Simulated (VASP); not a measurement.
# As (R-3m) in VASP: single point with r2SCAN

Aim: the single point of As with r2SCAN.

All numbers are computed with VASP 6.6.1; they aren't measurements. Logs are shortened: lines on timing, memory, paths and dates and some standing lists are left out, and cuts for length are marked.

### 1 The cell of the first run

It takes space group R-3m (No. 166, trigonal). The conventional cell has a = 3.750 Å, b = 3.750 Å, c = 11.222 Å, α = 90.00°, β = 90.00°, γ = 120.00°. As (site symmetry 3m) has 6 As at 2.51 to 3.28 Å within 3.3 Å.

### 2 Single point, r2SCAN

POSCAR

```
As
1.0
    1.8750747235      1.0825750738      3.7408094556
   -1.8750747235      1.0825750738      3.7408094556
    0.0000000000     -2.1651496153      3.7408096097
As
2
Direct
    0.7763433517      0.7763433517      0.7763433517
    0.2236566483      0.2236566483      0.2236566483
```

INCAR.step1

```
ALGO = Normal ; EDIFF = 1E-5
ENCUT = 550 ; GGA = PE
GGA_COMPAT = False ; ISMEAR = 1
LASPH = True ; LCHARG = False
LREAL = False ; LWAVE = True
NBANDS = 12 ; NELM = 120
PREC = Accurate ; SIGMA = 0.05
```

INCAR.step2

```
ALGO = Normal ; EDIFF = 1E-6
ENCUT = 550 ; GGA_COMPAT = False
ISIF = 2 ; ISMEAR = 1
ISTART = 1 ; LASPH = True
LCHARG = False ; LMIXTAU = True
LREAL = False ; LWAVE = False
METAGGA = R2SCAN ; NBANDS = 12
NELM = 120 ; PREC = Accurate
SIGMA = 0.05
```

KPOINTS

```
k-points
0
Gamma
  8 8 8
```

Potentials or basis: VASP PAW PBE potentials, release 64 (As).

Run with:

```console
$ cat potpaw_PBE.64/As/POTCAR > POTCAR
$ cp INCAR.step1 INCAR
$ mpirun -np 1 vasp_std > vasp.out
$ cp INCAR.step2 INCAR
$ mpirun -np 1 vasp_std > vasp.out
```

OUTCAR:

```text
EDIFF = 1E-6
   ENCUT = 550
   ISIF = 2
   ISMEAR = 1
   ISTART = 1
   LASPH = True
   LREAL = False
   METAGGA = R2SCAN
   NELM = 120
   PREC = Accurate

 ion  position               nearest neighbor table
   1  0.776  0.776  0.776-   2 2.51   2 2.51   2 2.51
   2  0.224  0.224  0.224-   1 2.51   1 2.51   1 2.51

  LATTYP: Found a trigonal (rhomboedric) cell.
 ALAT       =     4.3222134830
 COS(alpha) =     0.6235955692

  Lattice vectors:

 A1 = (   1.8750747235,   1.0825750738,   3.7408094556)
 A2 = (  -1.8750747235,   1.0825750738,   3.7408094556)
 A3 = (   0.0000000000,  -2.1651496153,   3.7408096097)

Analysis of symmetry for initial positions (statically):
=====================================================================
 Subroutine PRICEL returns:
 Original cell was already a primitive cell.

 Routine SETGRP: Setting up the symmetry group for a
 trigonal (rhombohedral) supercell.

 Subroutine GETGRP returns: Found 12 space group operations
 (whereof 12 operations were pure point group operations)
 out of a pool of 12 trial point group operations.

The static configuration has the point symmetry D_3d.

Analysis of symmetry for dynamics (positions and initial velocities):
=====================================================================
 Subroutine PRICEL returns:
 Original cell was already a primitive cell.

 Routine SETGRP: Setting up the symmetry group for a
 trigonal (rhombohedral) supercell.

 Subroutine GETGRP returns: Found 12 space group operations
 (whereof 12 operations were pure point group operations)
 out of a pool of 12 trial point group operations.

The dynamic configuration has the point symmetry D_3d.

 Subroutine INISYM returns: Found 12 space group operations
 (whereof 12 operations are pure point group operations),
 and found     1 'primitive' translations

----------------------------------------------------------------------------------------

                                     Primitive cell

  volume of cell :      45.5610

  direct lattice vectors                    reciprocal lattice vectors
     1.875074724  1.082575074  3.740809456     0.266656040  0.153953941  0.089107266
    -1.875074724  1.082575074  3.740809456    -0.266656040  0.153953941  0.089107266
     0.000000000 -2.165149615  3.740809610     0.000000000 -0.307907868  0.089107287

  length of vectors
     4.322213483  4.322213483  4.322213483     0.320542297  0.320542297  0.320542297

  position of ions in fractional coordinates (direct lattice)
     0.776343352  0.776343352  0.776343352
     0.223656648  0.223656648  0.223656648

  ion indices of the primitive-cell ions
   primitive index   ion index
                 1           1
                 2           2

----------------------------------------------------------------------------------------

 KPOINTS: k-points

Automatic generation of k-mesh.
 Grid dimensions read from file:
 generate k-points for:    8    8    8

 Generating k-lattice:

  Cartesian coordinates                     Fractional coordinates (reciprocal lattice)
     0.033332005  0.019244243  0.011138408     0.125000000  0.000000000  0.000000000
    -0.033332005  0.019244243  0.011138408     0.000000000  0.125000000  0.000000000
     0.000000000 -0.038488484  0.011138411     0.000000000  0.000000000  0.125000000

  Length of vectors
     0.040067787  0.040067787  0.040067787

  Shift w.r.t. Gamma in fractional coordinates (k-lattice)
     0.000000000  0.000000000  0.000000000

 Subroutine IBZKPT returns following result:
 ===========================================

 Found     65 irreducible k-points:

 Following reciprocal coordinates:
            Coordinates               Weight
  0.000000  0.000000  0.000000      1.000000
  0.125000  0.000000 -0.000000      6.000000
  0.250000  0.000000 -0.000000      6.000000
  0.375000  0.000000 -0.000000      6.000000
  0.500000  0.000000 -0.000000      3.000000
  0.125000  0.125000 -0.000000      6.000000
[... 16 lines left out ...]
  0.250000  0.125000  0.125000      6.000000
  0.375000  0.125000  0.125000      6.000000
 [... further k-points ...]
   k-points           NKPTS =     65   k-points in BZ     NKDIM =     65   number of bands    NBANDS=     12
   number of dos      NEDOS =    301   number of ions     NIONS =      2
   total plane-waves  NPLWV =  46656
   dimension x,y,z NGX =    36 NGY =   36 NGZ =   36
   dimension x,y,z NGXF=    72 NGYF=   72 NGZF=   72
   ions per type =               2
   NGX,Y,Z   is equivalent  to a cutoff of  13.85, 13.85, 13.85 a.u.
   NGXF,Y,Z  is equivalent  to a cutoff of  27.69, 27.69, 27.69 a.u.
 SYSTEM =  unknown system
   PREC   = accura    normal or accurate (medium, high low for compatibility)
   ISTART =      1    job   : 0-new  1-cont  2-samecut
   ICHARG =      0    charge: 1-file 2-atom 10-const
   ISPIN  =      1    spin polarized calculation?
   LNONCOLLINEAR =      F non collinear calculations
   LSORBIT =      F    spin-orbit coupling
   LASPH  =      T    aspherical Exc in radial PAW
   ENCUT  =  550.0 eV  40.42 Ry    6.36 a.u.   8.27  8.27  8.27*2*pi/ulx,y,z
   NELM   =    120;   NELMIN=  2; NELMDL=  0     # of ELM steps
   EDIFF  = 0.1E-05   stopping-criterion for ELM
   LREAL  =      F    real-space projection
[... 7 lines left out ...]
   TEBEG  =    0.0;   TEEND  =   0.0 temperature during run
   PSTRESS=    0.0 pullay stress
   NELECT =      10.0000    total number of electrons
   NUPDOWN=      -1.0000    fix difference up-down
   EMIN   =  10.00;   EMAX   =-10.00  energy-range for DOS
   EFERMI =   0.00;   METHOD = LEGACY
   ISMEAR =     1;   SIGMA  =   0.05  broadening in eV -4-tet -1-fermi 0-gaus
   EFERMI_NEDOS =   21; number of points for ismear=-14 and -15
   IALGO  =     38    algorithm
   IMIX   =      4    mixing-type and parameters
     AMIX     =   0.40;   BMIX     =  1.00
     AMIX_MAG =   1.60;   BMIX_MAG =  1.00
  volume/ion in A,a.u.               =      22.78       153.73
  Fermi-wavevector in a.u.,A,eV,Ry     =   0.987515  1.866133 13.268210  0.975186
  Thomas-Fermi vector in A             =   2.118975
   LORBIT       =      0    0 simple, 1 ext, 2 COOP (PROOUT), +10 PAW based schemes
   METAGGA = R2SCAN    functional components
   LHFCALC =     F    Hartree Fock is set to
   AEXX    =    0.0000 exact exchange contribution
   IVDW    =     0    specifies the selected vdW correction
   LEPSILON=     F    determine dielectric tensor
   LRPA    =     F    only Hartree local field effects (RPA)
 non-spin polarized calculation
 Methfessel and Paxton  Order N= 1 SIGMA  =   0.05
  energy-cutoff  :      550.00
  volume of cell :       45.56
 maximum number of plane-waves:      1364
 NGX is ok and might be reduce to    36

 number of electron      10.0000000 magnetization

 Free energy of the ion-electron system (eV)
  ---------------------------------------------------
  ext. energy  EPLUGINS =         0.00000000
  ---------------------------------------------------
  free energy    TOTEN  =       -29.39934118 eV

  energy without entropy =      -29.39922942  energy(sigma->0) =      -29.39930393

 E-fermi :   5.0218     XC(G=0): -10.1021

 val. band max:        5.0209722131   @ k =   0.3750   0.0000  -0.0000
 cond. band min:       5.1071952406   @ k =   0.3750   0.2500   0.2500
 fundamental gap:      0.0862230275
 Fermi energy:         5.0218440466

 k-point     1 :       0.0000    0.0000    0.0000
  band No.  band energies     occupation
      1     -10.6994      2.00000
      2      -1.6264      2.00000
      3       1.9957      2.00000
      4       2.7567      2.00000
      5       2.7567      2.00000
      6       6.2823      0.00000
      7       7.5895      0.00000
      8       7.5895      0.00000
      9      12.4968      0.00000
     10      12.4968      0.00000
     11      13.0656      0.00000
     12      14.2697      0.00000

 k-point     2 :       0.1250    0.0000   -0.0000
  band No.  band energies     occupation
      1     -10.4853      2.00000
      2      -2.1824      2.00000
      3       2.0007      2.00000
      4       2.4616      2.00000
      5       2.5421      2.00000
      6       6.6740      0.00000
      7       7.3913      0.00000
      8       7.5789      0.00000
      9      11.2628      0.00000
     10      12.0926      0.00000
     11      12.3315      0.00000
     12      15.3461      0.00000

 k-point     3 :       0.2500    0.0000   -0.0000
  band No.  band energies     occupation
      1      -9.8539      2.00000
      2      -3.6223      2.00000
      3       1.5132      2.00000
      4       2.1093      2.00000
      5       3.0127      2.00000
      6       5.8751     -0.00000
      7       7.0976      0.00000
      8       7.2874      0.00000
      9      11.3796      0.00000
     10      11.9545      0.00000
     11      13.2207      0.00000
     12      17.3463      0.00000
[... 286 lines left out ...]
 k-point    23 :       0.2500    0.1250    0.1250
  band No.  band energies     occupation
      1     -10.3136      2.00000
      2      -3.0058      2.00000
      3       1.3620      2.00000
      4       2.7343      2.00000
      5       3.8009      2.00000
      6       6.1780      0.00000
      7       6.8983      0.00000
      8       7.9026      0.00000
      9      11.7411      0.00000
     10      12.3985      0.00000
     11      12.7129      0.00000
     12      14.9408      0.00000

 k-point    24 :       0.3750    0.1250    0.1250
  band No.  band energies     occupation
      1      -9.6275      2.00000
      2      -4.1334      2.00000
      3       0.3531      2.00000
      4       2.2477      2.00000
      5       4.5214      2.00000
      6       5.2190     -0.00000
      7       6.8057      0.00000
      8       8.2877      0.00000
      9      11.6458      0.00000
     10      13.1083      0.00000
     11      13.2832      0.00000
     12      16.1456      0.00000

 [... further k-points ...]

------------------------ aborting loop because EDIFF is reached ----------------------------------------

  FORCE on cell =-STRESS in cart. coord.  units (eV):
  Direction    XX          YY          ZZ          XY          YZ          ZX
  --------------------------------------------------------------------------------------
  -------------------------------------------------------------------------------------
  Total        0.0263167      0.0263167      0.0241676      0.0000000     -0.0000000      0.0000000
  in kB        0.9254403      0.9254403      0.8498666      0.0000000     -0.0000000      0.0000000
  external PRESSURE =       0.9002491 kB  Pullay stress =       0.0000000 kB

 VOLUME and BASIS-vectors are now :
 -----------------------------------------------------------------------------
  energy-cutoff  :      550.00
  volume of cell :       45.56
      direct lattice vectors                 reciprocal lattice vectors
     1.875074724  1.082575074  3.740809456     0.266656040  0.153953941  0.089107266
    -1.875074724  1.082575074  3.740809456    -0.266656040  0.153953941  0.089107266
     0.000000000 -2.165149615  3.740809610     0.000000000 -0.307907868  0.089107287

 POSITION                                       TOTAL-FORCE (eV/Angst)
 -----------------------------------------------------------------------------------
      0.00000      0.00000      8.71246         0.000000     -0.000000     -0.043066
      0.00000      0.00000      2.50997         0.000000      0.000000      0.043066
 -----------------------------------------------------------------------------------
    total drift:                               -0.000000      0.000000     -0.000000

  FREE ENERGIE OF THE ION-ELECTRON SYSTEM (eV)
  ---------------------------------------------------
  free  energy   TOTEN  =       -29.3993411829 eV

  energy  without entropy=      -29.3992294243  energy(sigma->0) =      -29.39930393
```

It took 2.8 min on 1 thread of Intel Xeon 8481C, shared host; peak memory 0.22 GiB.

What came out:

* Free energy: -29.3993 eV
* Pressure: 0.1 GPa
* Largest force: 0.043 eV/Å
* Band gap on the k mesh: zero (bands 5 and 6 overlap by 0.40 eV)

Forces on the atoms (eV/Å):
```
As   0.000  0.000 -0.043
As   0.000  0.000  0.043
```

Caveat: the PAW data sets were made with another functional, which shifts forces and pressure a little.

The gap in the log of VASP goes by the Fermi energy; the results here count the filled bands.